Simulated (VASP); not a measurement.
# Ca2O3 in VASP: single point with PBE

Aim: the single point of Ca2O3 with PBE.

Everything below comes from runs of VASP 6.6.1. Logs are shortened: lines on timing, memory, paths and dates and some standing lists are left out, and cuts for length are marked.

**1. The cell of the first run**

The cell holds a slab with vacuum, 5 atoms: a = 3.416 Å, b = 3.416 Å, c = 19.578 Å, α = 90.00°, β = 90.00°, γ = 120.00°.

**2. Single point, PBE**

INCAR

```
PREC     = Accurate       # precision mode
ENCUT    = 520            # plane-wave cutoff, eV
EDIFF    = 1E-6           # SCF threshold, eV
ISMEAR   = 0              # smearing method
SIGMA    = 0.05           # smearing width, eV
LREAL    = F              # projectors in reciprocal space
LASPH    = T              # aspherical terms in the spheres
NELM     = 120            # most SCF steps
ALGO     = Normal         # electronic algorithm
ISIF     = 2              # what is computed and relaxed
LWAVE    = F              # write WAVECAR
LCHARG   = T              # write CHGCAR
LDIPOL   = T            
IDIPOL   = 3            
DIPOL    = 0.5 0.5 0.496
GGA      = PE             # functional
LELF     = T              # ELF
LVHAR    = T            
LVACPOTAV= T            
NBANDS   = 27             # bands
GGA_COMPAT= F            
NELMDL   = -8
```

KPOINTS

```
regular mesh
0
Gamma
  9 9 1
```

POSCAR

```
Ca2O3
1.0
    3.4159757506      0.0000000000      0.0000000000
   -1.7079878753      2.9583217787      0.0000000000
    0.0000000000      0.0000000000     19.5782650418
O Ca
3 2
Direct
    0.3333333333      0.6666666667      0.3575393420
    0.0000000000      0.0000000000      0.4941054034
    0.6666666667      0.3333333333      0.6223076061
    0.6666666667      0.3333333333      0.4287696710
    0.3333333333      0.6666666667      0.5770862953
```

Potentials or basis: VASP PAW PBE potentials, release 64 (O, Ca_sv).

Command:

```sh
$ cat potpaw_PBE.64/O/POTCAR potpaw_PBE.64/Ca_sv/POTCAR > POTCAR
$ mpirun -np 1 vasp_std > vasp.out
```

OUTCAR:

```text
PREC = Accurate
   ENCUT = 520
   EDIFF = 1E-6
   ISMEAR = 0
   LREAL = F
   LASPH = T
   NELM = 120
   ISIF = 2
   GGA = PE
   NELMDL = -8

 ion  position               nearest neighbor table
   1  0.333  0.667  0.358-   4 2.42   4 2.42   4 2.42
   2  0.000  0.000  0.494-   4 2.35   4 2.35   4 2.35   5 2.56   5 2.56   5 2.56
   3  0.667  0.333  0.622-   5 2.16   5 2.16   5 2.16
   4  0.667  0.333  0.429-   2 2.35   2 2.35   2 2.35   1 2.42   1 2.42   1 2.42
   5  0.333  0.667  0.577-   3 2.16   3 2.16   3 2.16   2 2.56   2 2.56   2 2.56

  LATTYP: Found a hexagonal cell.
 ALAT       =     3.4159757506
 C/A-ratio  =     5.7313829111

  Lattice vectors:

 A1 = (   3.4159757506,   0.0000000000,   0.0000000000)
 A2 = (  -1.7079878753,   2.9583217787,   0.0000000000)
 A3 = (   0.0000000000,   0.0000000000,  19.5782650418)

Analysis of symmetry for initial positions (statically):
=====================================================================
 Subroutine PRICEL returns:
 Original cell was already a primitive cell.

 Routine SETGRP: Setting up the symmetry group for a
 hexagonal supercell.

 Subroutine GETGRP returns: Found  6 space group operations
 (whereof  6 operations were pure point group operations)
 out of a pool of 24 trial point group operations.

The static configuration has the point symmetry C_3v.

Analysis of symmetry for dynamics (positions and initial velocities):
=====================================================================
 Subroutine PRICEL returns:
 Original cell was already a primitive cell.

 Routine SETGRP: Setting up the symmetry group for a
 hexagonal supercell.

 Subroutine GETGRP returns: Found  6 space group operations
 (whereof  6 operations were pure point group operations)
 out of a pool of 24 trial point group operations.

The dynamic configuration has the point symmetry C_3v.

 Subroutine INISYM returns: Found  6 space group operations
 (whereof  6 operations are pure point group operations),
 and found     1 'primitive' translations

----------------------------------------------------------------------------------------

                                     Primitive cell

  volume of cell :     197.8492

  direct lattice vectors                    reciprocal lattice vectors
     3.415975751  0.000000000  0.000000000     0.292742125  0.169014745  0.000000000
    -1.707987875  2.958321779  0.000000000     0.000000000  0.338029489  0.000000000
     0.000000000  0.000000000 19.578265042     0.000000000  0.000000000  0.051077049

  length of vectors
     3.415975751  3.415975751 19.578265042     0.338029489  0.338029489  0.051077049

  position of ions in fractional coordinates (direct lattice)
     0.333333333  0.666666667  0.357539342
     0.000000000  0.000000000  0.494105403
     0.666666667  0.333333333  0.622307606
     0.666666667  0.333333333  0.428769671
     0.333333333  0.666666667  0.577086295

  ion indices of the primitive-cell ions
   primitive index   ion index
                 1           1
                 2           2
                 3           3
                 4           4
                 5           5

----------------------------------------------------------------------------------------

 KPOINTS: regular mesh

Automatic generation of k-mesh.
 Grid dimensions read from file:
 generate k-points for:    9    9    1

 Generating k-lattice:

  Cartesian coordinates                     Fractional coordinates (reciprocal lattice)
     0.032526903  0.018779416  0.000000000     0.111111111 -0.000000000  0.000000000
     0.000000000  0.037558832  0.000000000     0.000000000  0.111111111  0.000000000
     0.000000000  0.000000000  0.051077049     0.000000000  0.000000000  1.000000000

  Length of vectors
     0.037558832  0.037558832  0.051077049

  Shift w.r.t. Gamma in fractional coordinates (k-lattice)
     0.000000000  0.000000000  0.000000000

 Subroutine IBZKPT returns following result:
 ===========================================

 Found     12 irreducible k-points:

 Following reciprocal coordinates:
            Coordinates               Weight
  0.000000  0.000000  0.000000      1.000000
  0.111111  0.000000  0.000000      6.000000
  0.222222  0.000000  0.000000      6.000000
  0.333333 -0.000000  0.000000      6.000000
  0.444444  0.000000  0.000000      6.000000
  0.111111  0.111111  0.000000      6.000000
  0.222222  0.111111  0.000000     12.000000
  0.333333  0.111111  0.000000     12.000000
  0.444444  0.111111  0.000000      6.000000
  0.222222  0.222222  0.000000      6.000000
  0.333333  0.222222  0.000000     12.000000
  0.333333  0.333333  0.000000      2.000000
   k-points           NKPTS =     12   k-points in BZ     NKDIM =     12   number of bands    NBANDS=     27
   number of dos      NEDOS =    301   number of ions     NIONS =      5
   total plane-waves  NPLWV = 117600
   dimension x,y,z NGX =    28 NGY =   28 NGZ =  150
   dimension x,y,z NGXF=    56 NGYF=   56 NGZF=  300
   ions per type =               3   2
   NGX,Y,Z   is equivalent  to a cutoff of  13.63, 13.63, 12.74 a.u.
   NGXF,Y,Z  is equivalent  to a cutoff of  27.25, 27.25, 25.47 a.u.
 SYSTEM =  unknown system
   PREC   = accura    normal or accurate (medium, high low for compatibility)
   ISTART =      0    job   : 0-new  1-cont  2-samecut
   ICHARG =      2    charge: 1-file 2-atom 10-const
   ISPIN  =      1    spin polarized calculation?
   LNONCOLLINEAR =      F non collinear calculations
   LSORBIT =      F    spin-orbit coupling
   LASPH  =      T    aspherical Exc in radial PAW
   ENCUT  =  520.0 eV  38.22 Ry    6.18 a.u.   6.35  6.35 36.40*2*pi/ulx,y,z
   NELM   =    120;   NELMIN=  2; NELMDL= -8     # of ELM steps
   EDIFF  = 0.1E-05   stopping-criterion for ELM
   LREAL  =      F    real-space projection
   EDIFFG = 0.1E-04   stopping-criterion for IOM
   NSW    =      0    number of steps for IOM
   IBRION =     -1    ionic relax: 0-MD 1-quasi-New 2-CG
   NFREE  =      0    steps in history (QN), initial steepest desc. (CG)
   ISIF   =      2    stress and relaxation
   ISYM   =      2    0-nonsym 1-usesym 2-fastsym
   POTIM  = 0.5000    time-step for ionic-motion
   TEBEG  =    0.0;   TEEND  =   0.0 temperature during run
   PSTRESS=    0.0 pullay stress
   NELECT =      38.0000    total number of electrons
   NUPDOWN=      -1.0000    fix difference up-down
   EMIN   =  10.00;   EMAX   =-10.00  energy-range for DOS
   EFERMI =   0.00;   METHOD = LEGACY
   ISMEAR =     0;   SIGMA  =   0.05  broadening in eV -4-tet -1-fermi 0-gaus
   EFERMI_NEDOS =   21; number of points for ismear=-14 and -15
   IALGO  =     38    algorithm
   IMIX   =      4    mixing-type and parameters
     AMIX     =   0.40;   BMIX     =  1.00
     AMIX_MAG =   1.60;   BMIX_MAG =  1.00
  volume/ion in A,a.u.               =      39.57       267.03
  Fermi-wavevector in a.u.,A,eV,Ry     =   0.944549  1.784939 12.138752  0.892173
  Thomas-Fermi vector in A             =   2.072365
   LORBIT       =      0    0 simple, 1 ext, 2 COOP (PROOUT), +10 PAW based schemes
   GGA     = PE    functional components
   LHFCALC =     F    Hartree Fock is set to
   AEXX    =    0.0000 exact exchange contribution
   IVDW    =     0    specifies the selected vdW correction
   LEPSILON=     F    determine dielectric tensor
   LRPA    =     F    only Hartree local field effects (RPA)
 non-spin polarized calculation
 Gauss-broadening in eV      SIGMA  =   0.05
  energy-cutoff  :      520.00
  volume of cell :      197.85
 maximum number of plane-waves:      5361
 NGX is ok and might be reduce to    28
   NGX = 13   NGY = 13   NGZ = 73

 dipolmoment           0.000000      0.000000      0.018380 electrons x Angstroem

 number of electron      37.9999998 magnetization

 dipolmoment           0.000000      0.000000     -0.053349 electrons x Angstroem

 Free energy of the ion-electron system (eV)
  ---------------------------------------------------
  ext. energy  EPLUGINS =         0.00000000
  ---------------------------------------------------
  free energy    TOTEN  =       -26.78402453 eV

  energy without entropy =      -26.75767399  energy(sigma->0) =      -26.77084926

 E-fermi :  -5.3148     XC(G=0):  -4.1569

 val. band max:       -5.3148007150   @ k =   0.4444   0.1111   0.0000
 cond. band min:      -5.3141461280   @ k =   0.3333  -0.0000   0.0000
 fundamental gap:      0.0006545870
 Fermi energy:        -5.3147921667

 k-point     1 :       0.0000    0.0000    0.0000
  band No.  band energies     occupation
      1     -42.6067      2.00000
      2     -41.9235      2.00000
      3     -24.1117      2.00000
      4     -23.4701      2.00000
      5     -23.4701      2.00000
      6     -23.3692      2.00000
[... 19 lines left out ...]
     26       2.8368      0.00000
     27       3.1499      0.00000

 k-point     2 :       0.1111    0.0000    0.0000
  band No.  band energies     occupation
      1     -42.5990      2.00000
      2     -41.9146      2.00000
      3     -24.0690      2.00000
      4     -23.5938      2.00000
      5     -23.4836      2.00000
      6     -23.3637      2.00000
[... 19 lines left out ...]
     26       2.8795      0.00000
     27       3.1334      0.00000

 k-point     3 :       0.2222    0.0000    0.0000
  band No.  band energies     occupation
      1     -42.5796      2.00000
      2     -41.8919      2.00000
      3     -23.9980      2.00000
      4     -23.8023      2.00000
      5     -23.5177      2.00000
      6     -23.5036      2.00000
[... 19 lines left out ...]
     26       3.0578      0.00000
     27       3.4089      0.00000

 k-point     4 :       0.3333   -0.0000    0.0000
  band No.  band energies     occupation
      1     -42.5574      2.00000
      2     -41.8660      2.00000
      3     -24.1665      2.00000
      4     -23.8015      2.00000
      5     -23.6986      2.00000
      6     -23.5561      2.00000
[... 19 lines left out ...]
     26       3.4412      0.00000
     27       3.8788      0.00000

 k-point     5 :       0.4444    0.0000    0.0000
  band No.  band energies     occupation
      1     -42.5429      2.00000
      2     -41.8490      2.00000
      3     -24.3202      2.00000
      4     -23.9315      2.00000
      5     -23.6281      2.00000
      6     -23.5810      2.00000
[... 19 lines left out ...]
     26       3.7779      0.00000
     27       4.2670      0.00000

 k-point     6 :       0.1111    0.1111    0.0000
  band No.  band energies     occupation
      1     -42.5855      2.00000
      2     -41.8988      2.00000
      3     -24.0021      2.00000
      4     -23.7536      2.00000
      5     -23.5182      2.00000
      6     -23.4395      2.00000
[... 19 lines left out ...]
     26       2.9533      0.00000
     27       3.3126      0.00000

 k-point     7 :       0.2222    0.1111    0.0000
  band No.  band energies     occupation
      1     -42.5647      2.00000
      2     -41.8745      2.00000
      3     -24.0525      2.00000
      4     -23.8194      2.00000
      5     -23.6444      2.00000
      6     -23.5655      2.00000
[... 19 lines left out ...]
     26       3.3052      0.00000
     27       3.6258      0.00000

 k-point     8 :       0.3333    0.1111    0.0000
  band No.  band energies     occupation
      1     -42.5463      2.00000
      2     -41.8530      2.00000
      3     -24.2290      2.00000
      4     -23.8731      2.00000
      5     -23.6723      2.00000
      6     -23.6125      2.00000
[... 19 lines left out ...]
     26       3.7459      0.00000
     27       4.1248      0.00000

 k-point     9 :       0.4444    0.1111    0.0000
  band No.  band energies     occupation
      1     -42.5390      2.00000
      2     -41.8444      2.00000
      3     -24.3008      2.00000
      4     -23.9351      2.00000
      5     -23.6565      2.00000
      6     -23.6064      2.00000
[... 19 lines left out ...]
     26       3.8450      0.00000
     27       4.2846      0.00000

 k-point    10 :       0.2222    0.2222    0.0000
  band No.  band energies     occupation
      1     -42.5477      2.00000
      2     -41.8546      2.00000
      3     -24.1379      2.00000
      4     -23.8644      2.00000
      5     -23.7088      2.00000
      6     -23.6288      2.00000
[... 19 lines left out ...]
     26       3.6574      0.00000
     27       3.9507      0.00000

 k-point    11 :       0.3333    0.2222    0.0000
  band No.  band energies     occupation
      1     -42.5365      2.00000
      2     -41.8415      2.00000
      3     -24.1854      2.00000
      4     -23.9051      2.00000
      5     -23.8044      2.00000
      6     -23.5955      2.00000
[... 19 lines left out ...]
     26       3.7702      0.00000
     27       4.0772      0.00000

 k-point    12 :       0.3333    0.3333    0.0000
  band No.  band energies     occupation
      1     -42.5327      2.00000
      2     -41.8370      2.00000
      3     -24.0860      2.00000
      4     -23.9664      2.00000
      5     -23.8879      2.00000
      6     -23.5776      2.00000
[... 19 lines left out ...]
     26       3.8640      0.00000
     27       3.8704      0.00000

------------------------ aborting loop because EDIFF is reached ----------------------------------------

  FORCE on cell =-STRESS in cart. coord.  units (eV):
  Direction    XX          YY          ZZ          XY          YZ          ZX
  --------------------------------------------------------------------------------------
  -------------------------------------------------------------------------------------
  Total        3.4715090      3.4715090     -1.6804216      0.0000000      0.0000000      0.0000000
  in kB       28.1121772     28.1121772    -13.6080045      0.0000000      0.0000000      0.0000000
  external PRESSURE =      14.2054500 kB  Pullay stress =       0.0000000 kB

 VOLUME and BASIS-vectors are now :
 -----------------------------------------------------------------------------
  energy-cutoff  :      520.00
  volume of cell :      197.85
      direct lattice vectors                 reciprocal lattice vectors
     3.415975751  0.000000000  0.000000000     0.292742125  0.169014745  0.000000000
    -1.707987875  2.958321779  0.000000000     0.000000000  0.338029489  0.000000000
     0.000000000  0.000000000 19.578265042     0.000000000  0.000000000  0.051077049

 POSITION                                       TOTAL-FORCE (eV/Angst)
 -----------------------------------------------------------------------------------
     -0.00000      1.97221      7.00000         0.000000      0.000000      1.291457
      0.00000      0.00000      9.67373         0.000000     -0.000000      0.038559
      1.70799      0.98611     12.18370        -0.000000     -0.000000      0.077715
      1.70799      0.98611      8.39457         0.000000     -0.000000     -1.357661
     -0.00000      1.97221     11.29835        -0.000000      0.000000     -0.050070
 -----------------------------------------------------------------------------------
    total drift:                               -0.000000     -0.000000     -0.001783

  FREE ENERGIE OF THE ION-ELECTRON SYSTEM (eV)
  ---------------------------------------------------
  free  energy   TOTEN  =       -26.7840245342 eV

  energy  without entropy=      -26.7576739937  energy(sigma->0) =      -26.77084926

 vacuum level on the upper side and lower side of the slab         2.866         3.820
```

It took 5.3 min on 1 thread of Intel Xeon 8481C, shared host; peak memory 0.35 GiB.

Results:

| Item | Value |
| --- | --- |
| Free energy | -26.7840 eV |
| Largest force | 1.358 eV/Å |
| Band gap on the k mesh | zero (bands 19 and 20 overlap by 0.24 eV) |

Forces in eV/Å, atoms in the order of the input:
```
O    0.000  0.000  1.291
O    0.000  0.000  0.039
O    0.000  0.000  0.078
Ca   0.000  0.000 -1.358
Ca   0.000  0.000 -0.050
```
